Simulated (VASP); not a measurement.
# PaGePt (P-6m2) in VASP: single point with PBEsol

Aim: the single point of PaGePt with PBEsol.

Everything below comes from runs of VASP 6.6.1. Logs are shortened: lines on timing, memory, paths and dates and some standing lists are left out, and cuts for length are marked.

## 1. The cell of the first run

Symmetry: P-6m2, No. 187, hexagonal system. The conventional cell has a = 4.308 Å, b = 4.308 Å, c = 3.647 Å, α = 90.00°, β = 90.00°, γ = 120.00°. Within 4.1 Å of Pa (site symmetry -6m2) lie 6 Pt at 3.08 Å and 6 Ge at 3.08 Å and 2 Pa at 3.65 Å. Within 3.3 Å of Pt (site symmetry -6m2) lie 3 Ge at 2.49 Å and 6 Pa at 3.08 Å. Within 3.3 Å of Ge (site symmetry -6m2) lie 3 Pt at 2.49 Å and 6 Pa at 3.08 Å.

## 2. Single point, PBEsol, collinear spin (19.54 Å³/atom)

INCAR

```
SYSTEM = PaGePt
PREC = Accurate
ENCUT = 520
EDIFF = 1E-6
ISMEAR = 0
SIGMA = 0.05
LREAL = .FALSE.
LASPH = .TRUE.
NELM = 150
ALGO = Normal
ISIF = 2
LWAVE = .FALSE.
LCHARG = .FALSE.
ISPIN = 2
MAGMOM = 0.05 0 0
LORBIT = 11
LMAXMIX = 6
GGA = PS
NBANDS = 30
```

KPOINTS

```
Automatic mesh
0
G
  8 8 8
  0 0 0
```

POSCAR

```
PaGePt
1.0
    4.3083680865      0.0000000000      0.0000000000
   -2.1541840433      3.7311562118      0.0000000000
    0.0000000000      0.0000000000      3.6468416674
Pa Pt Ge
1 1 1
Direct
    0.0000000000      0.0000000000      0.0000000000
    0.6666666667      0.3333333333      0.5000000000
    0.3333333333      0.6666666667      0.5000000000
```

Potentials or basis: VASP PAW PBE potentials, release 64 (Pa, Pt, Ge_d).

Started as:

```console
$ cat potpaw_PBE.64/Pa/POTCAR potpaw_PBE.64/Pt/POTCAR potpaw_PBE.64/Ge_d/POTCAR > POTCAR
$ mpirun -np 1 vasp_std > vasp.out
```

OUTCAR:

```text
SYSTEM = PaGePt
   PREC = Accurate
   ENCUT = 520
   EDIFF = 1E-6
   ISMEAR = 0
   LREAL = .FALSE.
   LASPH = .TRUE.
   NELM = 150
   ISIF = 2
   ISPIN = 2
   LORBIT = 11
   GGA = PS

 ion  position               nearest neighbor table
   1  0.000  0.000  0.000-   2 3.08   3 3.08   2 3.08   3 3.08   2 3.08   2 3.08   3 3.08   3 3.08
                             2 3.08   2 3.08   3 3.08   3 3.08
   2  0.667  0.333  0.500-   3 2.49   3 2.49   3 2.49   1 3.08   1 3.08   1 3.08   1 3.08   1 3.08
                             1 3.08
   3  0.333  0.667  0.500-   2 2.49   2 2.49   2 2.49   1 3.08   1 3.08   1 3.08   1 3.08   1 3.08
                             1 3.08

  LATTYP: Found a hexagonal cell.
 ALAT       =     4.3083680865
 C/A-ratio  =     0.8464554546

  Lattice vectors:

 A1 = (   4.3083680865,   0.0000000000,   0.0000000000)
 A2 = (  -2.1541840433,   3.7311562118,   0.0000000000)
 A3 = (   0.0000000000,   0.0000000000,   3.6468416674)

Analysis of symmetry for initial positions (statically):
=====================================================================
 Subroutine PRICEL returns:
 Original cell was already a primitive cell.

 Routine SETGRP: Setting up the symmetry group for a
 hexagonal supercell.

 Subroutine GETGRP returns: Found 12 space group operations
 (whereof 12 operations were pure point group operations)
 out of a pool of 24 trial point group operations.

The static configuration has the point symmetry D_3h.

Analysis of symmetry for dynamics (positions and initial velocities):
=====================================================================
 Subroutine PRICEL returns:
 Original cell was already a primitive cell.

 Routine SETGRP: Setting up the symmetry group for a
 hexagonal supercell.

 Subroutine GETGRP returns: Found 12 space group operations
 (whereof 12 operations were pure point group operations)
 out of a pool of 24 trial point group operations.

The dynamic configuration has the point symmetry D_3h.

Analysis of structural, dynamic, and magnetic symmetry:
=====================================================================
 Subroutine PRICEL returns:
 Original cell was already a primitive cell.

 Routine SETGRP: Setting up the symmetry group for a
 hexagonal supercell.

 Subroutine GETGRP returns: Found 12 space group operations
 (whereof 12 operations were pure point group operations)
 out of a pool of 24 trial point group operations.

The overall configuration has the point symmetry D_3h.

 Subroutine INISYM returns: Found 12 space group operations
 (whereof 12 operations are pure point group operations),
 and found     1 'primitive' translations

----------------------------------------------------------------------------------------

                                     Primitive cell

  volume of cell :      58.6237

  direct lattice vectors                    reciprocal lattice vectors
     4.308368086  0.000000000  0.000000000     0.232106445  0.134006718  0.000000000
    -2.154184043  3.731156212  0.000000000     0.000000000  0.268013437  0.000000000
     0.000000000  0.000000000  3.646841667     0.000000000  0.000000000  0.274209876

  length of vectors
     4.308368086  4.308368087  3.646841667     0.268013437  0.268013437  0.274209876

  position of ions in fractional coordinates (direct lattice)
     0.000000000  0.000000000  0.000000000
     0.666666667  0.333333333  0.500000000
     0.333333333  0.666666667  0.500000000

  ion indices of the primitive-cell ions
   primitive index   ion index
                 1           1
                 2           2
                 3           3

----------------------------------------------------------------------------------------

 KPOINTS: Automatic mesh

Automatic generation of k-mesh.
 Grid dimensions read from file:
 generate k-points for:    8    8    8

 Generating k-lattice:

  Cartesian coordinates                     Fractional coordinates (reciprocal lattice)
     0.029013306  0.016750840  0.000000000     0.125000000  0.000000000  0.000000000
     0.000000000  0.033501680  0.000000000     0.000000000  0.125000000  0.000000000
     0.000000000  0.000000000  0.034276234     0.000000000  0.000000000  0.125000000

  Length of vectors
     0.033501680  0.033501680  0.034276234

  Shift w.r.t. Gamma in fractional coordinates (k-lattice)
     0.000000000  0.000000000  0.000000000

 Subroutine IBZKPT returns following result:
 ===========================================

 Found     50 irreducible k-points:

 Following reciprocal coordinates:
            Coordinates               Weight
  0.000000  0.000000  0.000000      1.000000
  0.125000  0.000000  0.000000      6.000000
  0.250000  0.000000  0.000000      6.000000
  0.375000  0.000000  0.000000      6.000000
  0.500000  0.000000  0.000000      3.000000
  0.125000  0.125000  0.000000      6.000000
[... 16 lines left out ...]
  0.250000  0.000000  0.250000     12.000000
  0.375000  0.000000  0.250000     12.000000
 [... further k-points ...]
   k-points           NKPTS =     50   k-points in BZ     NKDIM =     50   number of bands    NBANDS=     30
   number of dos      NEDOS =    301   number of ions     NIONS =      3
   total plane-waves  NPLWV =  28672
   dimension x,y,z NGX =    32 NGY =   32 NGZ =   28
   dimension x,y,z NGXF=    64 NGYF=   64 NGZF=   56
   ions per type =               1   1   1
   NGX,Y,Z   is equivalent  to a cutoff of  12.35, 12.35, 12.76 a.u.
   NGXF,Y,Z  is equivalent  to a cutoff of  24.70, 24.70, 25.53 a.u.
 SYSTEM =  PaGePt
   PREC   = accura    normal or accurate (medium, high low for compatibility)
   ISTART =      0    job   : 0-new  1-cont  2-samecut
   ICHARG =      2    charge: 1-file 2-atom 10-const
   ISPIN  =      2    spin polarized calculation?
   LNONCOLLINEAR =      F non collinear calculations
   LSORBIT =      F    spin-orbit coupling
   LASPH  =      T    aspherical Exc in radial PAW
   ENCUT  =  520.0 eV  38.22 Ry    6.18 a.u.   8.01  8.01  6.78*2*pi/ulx,y,z
   NELM   =    150;   NELMIN=  2; NELMDL= -5     # of ELM steps
   EDIFF  = 0.1E-05   stopping-criterion for ELM
   LREAL  =      F    real-space projection
   EDIFFG = 0.1E-04   stopping-criterion for IOM
   NSW    =      0    number of steps for IOM
   IBRION =     -1    ionic relax: 0-MD 1-quasi-New 2-CG
   NFREE  =      0    steps in history (QN), initial steepest desc. (CG)
   ISIF   =      2    stress and relaxation
   ISYM   =      2    0-nonsym 1-usesym 2-fastsym
   POTIM  = 0.5000    time-step for ionic-motion
   TEBEG  =    0.0;   TEEND  =   0.0 temperature during run
   PSTRESS=    0.0 pullay stress
   NELECT =      37.0000    total number of electrons
   NUPDOWN=      -1.0000    fix difference up-down
   EMIN   =  10.00;   EMAX   =-10.00  energy-range for DOS
[... 5 lines left out ...]
     AMIX     =   0.40;   BMIX     =  1.00
     AMIX_MAG =   1.60;   BMIX_MAG =  1.00
  volume/ion in A,a.u.               =      19.54       131.87
  Fermi-wavevector in a.u.,A,eV,Ry     =   1.404271  2.653688 26.830389  1.971978
  Thomas-Fermi vector in A             =   2.526850
   LORBIT       =     11    0 simple, 1 ext, 2 COOP (PROOUT), +10 PAW based schemes
   GGA     = PS    functional components
   LHFCALC =     F    Hartree Fock is set to
   AEXX    =    0.0000 exact exchange contribution
   IVDW    =     0    specifies the selected vdW correction
   LEPSILON=     F    determine dielectric tensor
   LRPA    =     F    only Hartree local field effects (RPA)
 spin polarized calculation
 Gauss-broadening in eV      SIGMA  =   0.05
  energy-cutoff  :      520.00
  volume of cell :       58.62
 maximum number of plane-waves:      1592
   NGX = 17   NGY = 17   NGZ = 13

 number of electron      37.0000014 magnetization      -0.0001052

 number of electron      37.0000014 magnetization       0.0000309

 Free energy of the ion-electron system (eV)
  ---------------------------------------------------
  ext. energy  EPLUGINS =         0.00000000
  ---------------------------------------------------
  free energy    TOTEN  =       -24.80654492 eV

  energy without entropy =      -24.80146821  energy(sigma->0) =      -24.80400657

 E-fermi :  10.6906     XC(G=0): -12.3494

 val. band max:       10.6751266183   @ k =   0.2500   0.2500   0.3750
 cond. band min:      10.6921981567   @ k =   0.3750   0.0000   0.0000
 fundamental gap:      0.0170715385
 Fermi energy:        10.6906111604

 spin component 1

 k-point     1 :       0.0000    0.0000    0.0000
  band No.  band energies     occupation
      1     -31.6686      1.00000
      2     -13.5209      1.00000
      3     -13.5209      1.00000
      4     -13.4932      1.00000
      5     -13.4896      1.00000
      6     -13.4896      1.00000
[... 22 lines left out ...]
     29      14.6378      0.00000
     30      17.5451      0.00000

 k-point     2 :       0.1250    0.0000    0.0000
  band No.  band energies     occupation
      1     -31.6669      1.00000
      2     -13.5218      1.00000
      3     -13.5209      1.00000
      4     -13.4924      1.00000
      5     -13.4903      1.00000
      6     -13.4897      1.00000
[... 22 lines left out ...]
     29      15.6677      0.00000
     30      16.2722      0.00000

 k-point     3 :       0.2500    0.0000    0.0000
  band No.  band energies     occupation
      1     -31.6627      1.00000
      2     -13.5237      1.00000
      3     -13.5210      1.00000
      4     -13.4919      1.00000
      5     -13.4905      1.00000
      6     -13.4900      1.00000
[... 682 lines left out ...]
     29      15.8519      0.00000
     30      17.4359      0.00000

 k-point    24 :       0.3750    0.0000    0.2500
  band No.  band energies     occupation
      1     -31.6361      1.00000
      2     -13.5271      1.00000
      3     -13.5200      1.00000
      4     -13.4965      1.00000
      5     -13.4944      1.00000
      6     -13.4815      1.00000
[... 22 lines left out ...]
     29      15.4544      0.00000
     30      17.4486      0.00000

 [... further k-points ...]

 spin component 2

 k-point     1 :       0.0000    0.0000    0.0000
  band No.  band energies     occupation
      1     -31.6686      1.00000
      2     -13.5209      1.00000
      3     -13.5209      1.00000
      4     -13.4932      1.00000
      5     -13.4896      1.00000
      6     -13.4896      1.00000
[... 22 lines left out ...]
     29      14.6378      0.00000
     30      17.5451      0.00000

 k-point     2 :       0.1250    0.0000    0.0000
  band No.  band energies     occupation
      1     -31.6669      1.00000
      2     -13.5218      1.00000
      3     -13.5209      1.00000
      4     -13.4924      1.00000
      5     -13.4903      1.00000
      6     -13.4897      1.00000
[... 22 lines left out ...]
     29      15.6677      0.00000
     30      16.2714      0.00000

 k-point     3 :       0.2500    0.0000    0.0000
  band No.  band energies     occupation
      1     -31.6627      1.00000
      2     -13.5237      1.00000
      3     -13.5210      1.00000
      4     -13.4919      1.00000
      5     -13.4905      1.00000
      6     -13.4900      1.00000
[... 682 lines left out ...]
     29      15.8519      0.00000
     30      17.4117      0.00000

 k-point    24 :       0.3750    0.0000    0.2500
  band No.  band energies     occupation
      1     -31.6360      1.00000
      2     -13.5271      1.00000
      3     -13.5200      1.00000
      4     -13.4965      1.00000
      5     -13.4944      1.00000
      6     -13.4815      1.00000
[... 22 lines left out ...]
     29      15.4544      0.00000
     30      17.4486      0.00000

 [... further k-points ...]

------------------------ aborting loop because EDIFF is reached ----------------------------------------

  FORCE on cell =-STRESS in cart. coord.  units (eV):
  Direction    XX          YY          ZZ          XY          YZ          ZX
  --------------------------------------------------------------------------------------
  -------------------------------------------------------------------------------------
  Total       -0.3050158     -0.3050158     -0.2039479      0.0000000      0.0000000      0.0000000
  in kB       -8.3360409     -8.3360409     -5.5738692      0.0000000      0.0000000      0.0000000
  external PRESSURE =      -7.4153170 kB  Pullay stress =       0.0000000 kB

 VOLUME and BASIS-vectors are now :
 -----------------------------------------------------------------------------
  energy-cutoff  :      520.00
  volume of cell :       58.62
      direct lattice vectors                 reciprocal lattice vectors
     4.308368086  0.000000000  0.000000000     0.232106445  0.134006718  0.000000000
    -2.154184043  3.731156212  0.000000000     0.000000000  0.268013437  0.000000000
     0.000000000  0.000000000  3.646841667     0.000000000  0.000000000  0.274209876

 POSITION                                       TOTAL-FORCE (eV/Angst)
 -----------------------------------------------------------------------------------
      0.00000      0.00000      0.00000         0.000000      0.000000      0.000000
      2.15418      1.24372      1.82342         0.000000      0.000000      0.000000
     -0.00000      2.48744      1.82342        -0.000000      0.000000      0.000000
 -----------------------------------------------------------------------------------
    total drift:                                0.000003     -0.000002     -0.000000

  FREE ENERGIE OF THE ION-ELECTRON SYSTEM (eV)
  ---------------------------------------------------
  free  energy   TOTEN  =       -24.8065449196 eV

  energy  without entropy=      -24.8014682143  energy(sigma->0) =      -24.80400657

 total charge

# of ion       s       p       d       f       tot
--------------------------------------------------
    1        2.163   5.928   1.217   1.274  10.582
    2        0.772   0.712   8.061   0.000   9.546
    3        1.116   1.337  10.077   0.000  12.529
--------------------------------------------------
tot          4.051   7.978  19.355   1.274  32.657

 magnetization (x)

# of ion       s       p       d       f       tot
--------------------------------------------------
    1        0.000  -0.000   0.000  -0.000   0.000
    2       -0.000  -0.000  -0.000   0.000  -0.000
    3       -0.000  -0.000   0.000   0.000  -0.000
--------------------------------------------------
tot          0.000  -0.000  -0.000  -0.000   0.000
```

It took 2.7 min on 1 thread of Intel Xeon Platinum 8488C (Sapphire Rapids), shared host; peak memory 0.32 GiB.

What came out:

- Free energy: -24.8065 eV
- Pressure: -0.7 GPa
- Net moment: 0.00 μB per cell
- Valence electrons inside the program's atomic spheres: Pa 10.58; Pt 9.55; Ge 12.53

Caveat: the PAW data sets were made with another functional, which shifts forces and pressure a little; spin-orbit coupling is left out, which moves the levels of the heavy elements.
